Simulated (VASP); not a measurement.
# Zn2CdTe3 (P3m1) in VASP: further runs

Runs on Zn2CdTe3. Level: PBE. Tasks: single point, relaxation of cell and atoms.

Everything below comes from runs of VASP 6.6.1. Logs are shortened: lines on timing, memory, paths and dates and some standing lists are left out, and cuts for length are marked.

## 1. The cell of the first run

The structure is trigonal, space group P3m1 (No. 156). Conventional cell: a = 4.458 Å, b = 4.458 Å, c = 22.112 Å, α = 90.00°, β = 90.00°, γ = 120.00°. Zn (site symmetry 3m) has 4 Te at 2.68 to 2.71 Å within 3.5 Å. Zn (site symmetry 3m) has 4 Te at 2.68 to 2.71 Å within 3.5 Å. Zn (site symmetry 3m) has 4 Te at 2.68 to 2.71 Å within 3.5 Å. Zn (site symmetry 3m) has 4 Te at 2.69 to 2.71 Å within 3.5 Å. Within 3.7 Å of Cd (site symmetry 3m) lie 4 Te at 2.81 to 2.85 Å. Cd (site symmetry 3m) has 4 Te at 2.81 to 2.85 Å within 3.7 Å. Within 3.5 Å of Te (site symmetry 3m) lie 4 Zn at 2.68 to 2.71 Å. Te (site symmetry 3m) has 3 Zn at 2.71 Å and 1 Cd at 2.85 Å within 3.6 Å.

## 2. Single point, PBE

File INCAR:

```
ALGO     = Normal         # electronic algorithm
EDIFF    = 1E-6           # SCF threshold, eV
ENCUT    = 520            # plane-wave cutoff, eV
GGA      = PE             # functional
ISIF     = 2              # what is computed and relaxed
ISMEAR   = 0              # smearing method
LASPH    = T              # aspherical terms in the spheres
LCHARG   = F              # write CHGCAR
LREAL    = F              # projectors in reciprocal space
LWAVE    = F              # write WAVECAR
NBANDS   = 66             # bands
NELM     = 80             # most SCF steps
PREC     = Accurate       # precision mode
SIGMA    = 0.02           # smearing width, eV
```

File KPOINTS:

```
k-points
0
Gamma
  6 6 2
```

File POSCAR:

```
Zn2CdTe3
1.0
    4.4579053623      0.0000000000      0.0000000000
   -2.2289526811      3.8606592915      0.0000000000
    0.0000000000      0.0000000000     22.1122993279
Zn Cd Te
4 2 6
Direct
    0.3333333333      0.6666666667      0.0017290226
    0.6666666667      0.3333333333      0.1617490665
    0.6666666667      0.3333333333      0.5013427406
    0.6666666667      0.3333333333      0.8413082940
    0.3333333333      0.6666666667      0.3338810787
    0.3333333333      0.6666666667      0.6735124616
    0.3333333333      0.6666666667      0.1231215881
    0.3333333333      0.6666666667      0.4628636136
    0.3333333333      0.6666666667      0.8024781872
    0.6666666667      0.3333333333      0.2827861972
    0.6666666667      0.3333333333      0.6224523157
    0.6666666667      0.3333333333      0.9627754141
```

Potentials or basis: VASP PAW PBE potentials, release 64 (Zn, Cd, Te).

Run with:

```sh
> cat potpaw_PBE.64/Zn/POTCAR potpaw_PBE.64/Cd/POTCAR potpaw_PBE.64/Te/POTCAR > POTCAR
> mpirun -np 1 vasp_std > vasp.out
```

OUTCAR:

```text
EDIFF = 1E-6
   ENCUT = 520
   GGA = PE
   ISIF = 2
   ISMEAR = 0
   LASPH = T
   LREAL = F
   NELM = 80
   PREC = Accurate

 ion  position               nearest neighbor table
   1  0.333  0.667  0.002-   7 2.68  12 2.71  12 2.71  12 2.71
   2  0.667  0.333  0.162-  10 2.68   7 2.71   7 2.71   7 2.71
   3  0.667  0.333  0.501-  11 2.68   8 2.71   8 2.71   8 2.71
   4  0.667  0.333  0.841-  12 2.69   9 2.71   9 2.71   9 2.71
   5  0.333  0.667  0.334-  10 2.81  10 2.81  10 2.81   8 2.85
   6  0.333  0.667  0.674-  11 2.81  11 2.81  11 2.81   9 2.85
   7  0.333  0.667  0.123-   1 2.68   2 2.71   2 2.71   2 2.71
   8  0.333  0.667  0.463-   3 2.71   3 2.71   3 2.71   5 2.85
   9  0.333  0.667  0.802-   4 2.71   4 2.71   4 2.71   6 2.85
  10  0.667  0.333  0.283-   2 2.68   5 2.81   5 2.81   5 2.81
  11  0.667  0.333  0.622-   3 2.68   6 2.81   6 2.81   6 2.81
  12  0.667  0.333  0.963-   4 2.69   1 2.71   1 2.71   1 2.71

  LATTYP: Found a hexagonal cell.
 ALAT       =     4.4579053623
 C/A-ratio  =     4.9602442248

  Lattice vectors:

 A1 = (   4.4579053623,   0.0000000000,   0.0000000000)
 A2 = (  -2.2289526811,   3.8606592915,   0.0000000000)
 A3 = (   0.0000000000,   0.0000000000,  22.1122993279)

Analysis of symmetry for initial positions (statically):
=====================================================================
 Subroutine PRICEL returns:
 Original cell was already a primitive cell.

 Routine SETGRP: Setting up the symmetry group for a
 hexagonal supercell.

 Subroutine GETGRP returns: Found  6 space group operations
 (whereof  6 operations were pure point group operations)
 out of a pool of 24 trial point group operations.

The static configuration has the point symmetry C_3v.

Analysis of symmetry for dynamics (positions and initial velocities):
=====================================================================
 Subroutine PRICEL returns:
 Original cell was already a primitive cell.

 Routine SETGRP: Setting up the symmetry group for a
 hexagonal supercell.

 Subroutine GETGRP returns: Found  6 space group operations
 (whereof  6 operations were pure point group operations)
 out of a pool of 24 trial point group operations.

The dynamic configuration has the point symmetry C_3v.

 Subroutine INISYM returns: Found  6 space group operations
 (whereof  6 operations are pure point group operations),
 and found     1 'primitive' translations

----------------------------------------------------------------------------------------

                                     Primitive cell

  volume of cell :     380.5627

  direct lattice vectors                    reciprocal lattice vectors
     4.457905362  0.000000000  0.000000000     0.224320599  0.129511558  0.000000000
    -2.228952681  3.860659292  0.000000000     0.000000000  0.259023116  0.000000000
     0.000000000  0.000000000 22.112299328     0.000000000  0.000000000  0.045223700

  length of vectors
     4.457905362  4.457905362 22.112299328     0.259023116  0.259023116  0.045223700

  position of ions in fractional coordinates (direct lattice)
     0.333333333  0.666666667  0.001729023
     0.666666667  0.333333333  0.161749067
     0.666666667  0.333333333  0.501342741
     0.666666667  0.333333333  0.841308294
     0.333333333  0.666666667  0.333881079
     0.333333333  0.666666667  0.673512462
     0.333333333  0.666666667  0.123121588
     0.333333333  0.666666667  0.462863614
     0.333333333  0.666666667  0.802478187
     0.666666667  0.333333333  0.282786197
     0.666666667  0.333333333  0.622452316
     0.666666667  0.333333333  0.962775414

  ion indices of the primitive-cell ions
   primitive index   ion index
                 1           1
                 2           2
                 3           3
                 4           4
                 5           5
                 6           6
                 7           7
                 8           8
                 9           9
                10          10
                11          11
                12          12

----------------------------------------------------------------------------------------

 KPOINTS: k-points

Automatic generation of k-mesh.
 Grid dimensions read from file:
 generate k-points for:    6    6    2

 Generating k-lattice:

  Cartesian coordinates                     Fractional coordinates (reciprocal lattice)
     0.037386766  0.021585260  0.000000000     0.166666667  0.000000000  0.000000000
     0.000000000  0.043170519  0.000000000     0.000000000  0.166666667  0.000000000
     0.000000000  0.000000000  0.022611850     0.000000000  0.000000000  0.500000000

  Length of vectors
     0.043170519  0.043170519  0.022611850

  Shift w.r.t. Gamma in fractional coordinates (k-lattice)
     0.000000000  0.000000000  0.000000000

 Subroutine IBZKPT returns following result:
 ===========================================

 Found     14 irreducible k-points:

 Following reciprocal coordinates:
            Coordinates               Weight
  0.000000  0.000000  0.000000      1.000000
  0.166667  0.000000  0.000000      6.000000
  0.333333  0.000000  0.000000      6.000000
  0.500000 -0.000000  0.000000      3.000000
  0.166667  0.166667  0.000000      6.000000
  0.333333  0.166667  0.000000     12.000000
  0.333333  0.333333  0.000000      2.000000
  0.000000  0.000000  0.500000      1.000000
  0.166667  0.000000  0.500000      6.000000
  0.333333  0.000000  0.500000      6.000000
  0.500000 -0.000000  0.500000      3.000000
  0.166667  0.166667  0.500000      6.000000
  0.333333  0.166667  0.500000     12.000000
  0.333333  0.333333  0.500000      2.000000
   k-points           NKPTS =     14   k-points in BZ     NKDIM =     14   number of bands    NBANDS=     66
   number of dos      NEDOS =    301   number of ions     NIONS =     12
   total plane-waves  NPLWV = 217728
   dimension x,y,z NGX =    36 NGY =   36 NGZ =  168
   dimension x,y,z NGXF=    72 NGYF=   72 NGZF=  336
   ions per type =               4   2   6
   NGX,Y,Z   is equivalent  to a cutoff of  13.43, 13.43, 12.63 a.u.
   NGXF,Y,Z  is equivalent  to a cutoff of  26.85, 26.85, 25.26 a.u.
 SYSTEM =  unknown system
   PREC   = accura    normal or accurate (medium, high low for compatibility)
   ISTART =      0    job   : 0-new  1-cont  2-samecut
   ICHARG =      2    charge: 1-file 2-atom 10-const
   ISPIN  =      1    spin polarized calculation?
   LNONCOLLINEAR =      F non collinear calculations
   LSORBIT =      F    spin-orbit coupling
   LASPH  =      T    aspherical Exc in radial PAW
   ENCUT  =  520.0 eV  38.22 Ry    6.18 a.u.   8.29  8.29 41.11*2*pi/ulx,y,z
   NELM   =     80;   NELMIN=  2; NELMDL= -5     # of ELM steps
   EDIFF  = 0.1E-05   stopping-criterion for ELM
   LREAL  =      F    real-space projection
   EDIFFG = 0.1E-04   stopping-criterion for IOM
   NSW    =      0    number of steps for IOM
   IBRION =     -1    ionic relax: 0-MD 1-quasi-New 2-CG
   NFREE  =      0    steps in history (QN), initial steepest desc. (CG)
   ISIF   =      2    stress and relaxation
   ISYM   =      2    0-nonsym 1-usesym 2-fastsym
   POTIM  = 0.5000    time-step for ionic-motion
   TEBEG  =    0.0;   TEEND  =   0.0 temperature during run
   PSTRESS=    0.0 pullay stress
   NELECT =     108.0000    total number of electrons
   NUPDOWN=      -1.0000    fix difference up-down
   EMIN   =  10.00;   EMAX   =-10.00  energy-range for DOS
   EFERMI =   0.00;   METHOD = LEGACY
   ISMEAR =     0;   SIGMA  =   0.02  broadening in eV -4-tet -1-fermi 0-gaus
   EFERMI_NEDOS =   21; number of points for ismear=-14 and -15
   IALGO  =     38    algorithm
   IMIX   =      4    mixing-type and parameters
     AMIX     =   0.40;   BMIX     =  1.00
     AMIX_MAG =   1.60;   BMIX_MAG =  1.00
  volume/ion in A,a.u.               =      31.71       214.01
  Fermi-wavevector in a.u.,A,eV,Ry     =   1.075823  2.033010 15.747306  1.157394
  Thomas-Fermi vector in A             =   2.211690
   LORBIT       =      0    0 simple, 1 ext, 2 COOP (PROOUT), +10 PAW based schemes
   GGA     = PE    functional components
   LHFCALC =     F    Hartree Fock is set to
   AEXX    =    0.0000 exact exchange contribution
   IVDW    =     0    specifies the selected vdW correction
   LEPSILON=     F    determine dielectric tensor
   LRPA    =     F    only Hartree local field effects (RPA)
 non-spin polarized calculation
 Gauss-broadening in eV      SIGMA  =   0.02
  energy-cutoff  :      520.00
  volume of cell :      380.56
 maximum number of plane-waves:     10280
 NGX is ok and might be reduce to    36
   NGX = 17   NGY = 17   NGZ = 83

 number of electron     107.9999952 magnetization

 Free energy of the ion-electron system (eV)
  ---------------------------------------------------
  ext. energy  EPLUGINS =         0.00000000
  ---------------------------------------------------
  free energy    TOTEN  =       -30.09228967 eV

  energy without entropy =      -30.09228967  energy(sigma->0) =      -30.09228967

 E-fermi :   2.7014     XC(G=0):  -8.6091

 val. band max:        2.5818219444   @ k =   0.0000   0.0000   0.0000
 cond. band min:       3.2890116353   @ k =   0.0000   0.0000   0.0000
 fundamental gap:      0.7071896909
 Fermi energy:         2.7014175582

 k-point     1 :       0.0000    0.0000    0.0000
  band No.  band energies     occupation
      1      -8.8818      2.00000
      2      -8.7205      2.00000
      3      -8.6710      2.00000
      4      -8.3767      2.00000
      5      -8.2865      2.00000
      6      -8.1659      2.00000
[... 58 lines left out ...]
     65       7.0885      0.00000
     66       7.1300      0.00000

 k-point     2 :       0.1667    0.0000    0.0000
  band No.  band energies     occupation
      1      -8.7470      2.00000
      2      -8.6012      2.00000
      3      -8.5542      2.00000
      4      -8.2893      2.00000
      5      -8.2152      2.00000
      6      -8.1051      2.00000
[... 58 lines left out ...]
     65       7.2098      0.00000
     66       7.2384      0.00000

 k-point     3 :       0.3333    0.0000    0.0000
  band No.  band energies     occupation
      1      -8.4268      2.00000
      2      -8.3309      2.00000
      3      -8.2935      2.00000
      4      -8.1184      2.00000
      5      -8.0809      2.00000
      6      -7.9968      2.00000
[... 748 lines left out ...]
     65       7.3529      0.00000
     66       7.4588      0.00000

 k-point    14 :       0.3333    0.3333    0.5000
  band No.  band energies     occupation
      1      -8.0673      2.00000
      2      -8.0605      2.00000
      3      -8.0397      2.00000
      4      -8.0345      2.00000
      5      -8.0182      2.00000
      6      -8.0166      2.00000
[... 58 lines left out ...]
     65       8.0467      0.00000
     66       8.1755      0.00000

------------------------ aborting loop because EDIFF is reached ----------------------------------------

  FORCE on cell =-STRESS in cart. coord.  units (eV):
  Direction    XX          YY          ZZ          XY          YZ          ZX
  --------------------------------------------------------------------------------------
  -------------------------------------------------------------------------------------
  Total        0.1905603      0.1905603      0.1828840      0.0000000      0.0000000      0.0000000
  in kB        0.8022630      0.8022630      0.7699456      0.0000000      0.0000000      0.0000000
  external PRESSURE =       0.7914905 kB  Pullay stress =       0.0000000 kB

 VOLUME and BASIS-vectors are now :
 -----------------------------------------------------------------------------
  energy-cutoff  :      520.00
  volume of cell :      380.56
      direct lattice vectors                 reciprocal lattice vectors
     4.457905362  0.000000000  0.000000000     0.224320599  0.129511558  0.000000000
    -2.228952681  3.860659292  0.000000000     0.000000000  0.259023116  0.000000000
     0.000000000  0.000000000 22.112299328     0.000000000  0.000000000  0.045223700

 POSITION                                       TOTAL-FORCE (eV/Angst)
 -----------------------------------------------------------------------------------
     -0.00000      2.57377      0.03823         0.000000      0.000000     -0.000007
      2.22895      1.28689      3.57664        -0.000000      0.000000     -0.000565
      2.22895      1.28689     11.08584         0.000000     -0.000000     -0.001846
      2.22895      1.28689     18.60326         0.000000     -0.000000     -0.002583
     -0.00000      2.57377      7.38288        -0.000000      0.000000      0.008560
     -0.00000      2.57377     14.89291         0.000000     -0.000000      0.008715
     -0.00000      2.57377      2.72250        -0.000000     -0.000000      0.003778
     -0.00000      2.57377     10.23498         0.000000      0.000000     -0.000079
     -0.00000      2.57377     17.74464        -0.000000      0.000000      0.000043
      2.22895      1.28689      6.25305         0.000000      0.000000     -0.004143
      2.22895      1.28689     13.76385        -0.000000      0.000000     -0.007892
      2.22895      1.28689     21.28918        -0.000000     -0.000000     -0.003981
 -----------------------------------------------------------------------------------
    total drift:                                0.000000     -0.000001      0.001211

  FREE ENERGIE OF THE ION-ELECTRON SYSTEM (eV)
  ---------------------------------------------------
  free  energy   TOTEN  =       -30.0922896668 eV

  energy  without entropy=      -30.0922896668  energy(sigma->0) =      -30.09228967
```

Wall time 3.5 min (1 thread of Intel Xeon 6975P-C (Granite Rapids), shared host); peak memory 0.68 GiB.

What came out:

```yaml
Free_energy: -30.0923 eV
Pressure: 0.1 GPa
Largest_force: 0.009 eV/Å
Band_gap_on_the_k_mesh: 0.71 eV
```

Forces on the atoms (eV/Å):
```
Zn   0.000  0.000  0.000
Zn   0.000  0.000 -0.001
Zn   0.000  0.000 -0.002
Zn   0.000  0.000 -0.003
Cd   0.000  0.000  0.009
Cd   0.000  0.000  0.009
Te   0.000  0.000  0.004
Te   0.000  0.000  0.000
Te   0.000  0.000  0.000
Te   0.000  0.000 -0.004
Te   0.000  0.000 -0.008
Te   0.000  0.000 -0.004
```

Caveat: spin-orbit coupling is left out, which moves the levels of the heavy elements. A k mesh can miss the band edges.

## 3. Relaxation of cell and atoms, PBE

File INCAR:

```
PREC = Accurate
ENCUT = 600
EDIFF = 1E-6
ISMEAR = 0
SIGMA = 0.02
LREAL = F
LASPH = T
NELM = 100
ALGO = Normal
ISIF = 3
LWAVE = F
LCHARG = F
GGA = PE
IBRION = 2
NSW = 100
EDIFFG = -0.01
```

File KPOINTS:

```
Automatic mesh
0
Gamma
  6 6 2
```

File POSCAR:

```
Zn2CdTe3
1.0
    4.4560393319      0.0000000000      0.0000000000
   -2.2280196659      3.8590432617      0.0000000000
    0.0000000000      0.0000000000     22.1066887585
Zn Cd Te
4 2 6
Direct
    0.3333333333      0.6666666667      0.0017437404
    0.6666666667      0.3333333333      0.1618879874
    0.6666666667      0.3333333333      0.5013869682
    0.6666666667      0.3333333333      0.8411893623
    0.3333333333      0.6666666667      0.3340614406
    0.3333333333      0.6666666667      0.6735505282
    0.3333333333      0.6666666667      0.1231528706
    0.3333333333      0.6666666667      0.4628479481
    0.3333333333      0.6666666667      0.8023306776
    0.6666666667      0.3333333333      0.2828619665
    0.6666666667      0.3333333333      0.6223641773
    0.6666666667      0.3333333333      0.9626223128
```

Potentials or basis: VASP PAW PBE potentials, release 64 (Zn, Cd, Te).

Run with:

```sh
> cat potpaw_PBE.64/Zn/POTCAR potpaw_PBE.64/Cd/POTCAR potpaw_PBE.64/Te/POTCAR > POTCAR
> mpirun -np 1 vasp_std > vasp.out
```

It took 22 min on 1 thread of Oxide Virtual Turin-like, shared host; peak memory 0.75 GiB.

It converged, with:

- Free energy: -30.0908 eV
- Relaxed volume: 31.77 Å³/atom
- Relaxed cell: a = 4.460 Å, b = 4.460 Å, c = 22.131 Å, α = 90.00°, β = 90.00°, γ = 120.00°
- Space group after relaxing (to 0.1 Å): P3m1 (No. 156)
- Energy gained by relaxing: 0.0 meV/atom
- Ionic steps: 2
- Pressure after relaxing: 0.0 GPa
- Largest force after relaxing: 0.007 eV/Å
- Band gap on the k mesh: 0.70 eV

Forces on the atoms (eV/Å):
```
Zn   0.000  0.000  0.000
Zn   0.000  0.000 -0.004
Zn   0.000  0.000 -0.004
Zn   0.000  0.000  0.002
Cd   0.000  0.000 -0.006
Cd   0.000  0.000 -0.006
Te   0.000  0.000 -0.001
Te   0.000  0.000  0.006
Te   0.000  0.000  0.007
Te   0.000  0.000  0.000
Te   0.000  0.000  0.003
Te   0.000  0.000  0.002
```

The path:
| step | energy change (eV) | largest force (eV/Å) | pressure (GPa) | volume (Å³) |
| --- | --- | --- | --- | --- |
| 1 | 0.0000 | 0.0142 | 0.09 | 380.15 |
| 2 | -0.0003 | 0.0068 | -0.01 | 381.18 |

Final structure:
```cif
data_structure
_symmetry_space_group_name_H-M 'P 1'
_symmetry_Int_Tables_number 1
_cell_length_a 4.4596
_cell_length_b 4.4596
_cell_length_c 22.1310
_cell_angle_alpha 90.000
_cell_angle_beta 90.000
_cell_angle_gamma 120.000
_cell_volume 381.18
loop_
_atom_site_label
_atom_site_type_symbol
_atom_site_fract_x
_atom_site_fract_y
_atom_site_fract_z
_atom_site_occupancy
Zn1 Zn 0.33333 0.66667 0.00174 1
Zn2 Zn 0.66667 0.33333 0.16187 1
Zn3 Zn 0.66667 0.33333 0.50136 1
Zn4 Zn 0.66667 0.33333 0.84118 1
Cd1 Cd 0.33333 0.66667 0.33405 1
Cd2 Cd 0.33333 0.66667 0.67353 1
Te1 Te 0.33333 0.66667 0.12316 1
Te2 Te 0.33333 0.66667 0.46288 1
Te3 Te 0.33333 0.66667 0.80236 1
Te4 Te 0.66667 0.33333 0.28286 1
Te5 Te 0.66667 0.33333 0.62237 1
Te6 Te 0.66667 0.33333 0.96264 1
```

Levels at points of the mesh, in eV from the valence-band top:
```tsv
k point	band 50	band 51	band 52	band 53	band 54	band 55	band 56	band 57	band 58	band 59
(0.00, 0.00, 0.00)	-0.24	-0.14	-0.14	0.00	0.00	0.70	1.26	1.56	1.60	2.10
(0.50, 0.00, 0.00)	-1.36	-1.33	-1.27	-1.05	-0.81	1.81	1.85	2.01	2.27	2.35
(0.00, 0.00, 0.50)	-0.43	-0.10	-0.10	-0.02	-0.02	1.20	1.22	1.38	1.65	1.93
(0.50, 0.00, 0.50)	-1.51	-1.48	-1.36	-0.95	-0.85	1.91	1.97	2.09	2.15	2.25
```

Caveat: spin-orbit coupling is left out, which moves the levels of the heavy elements.
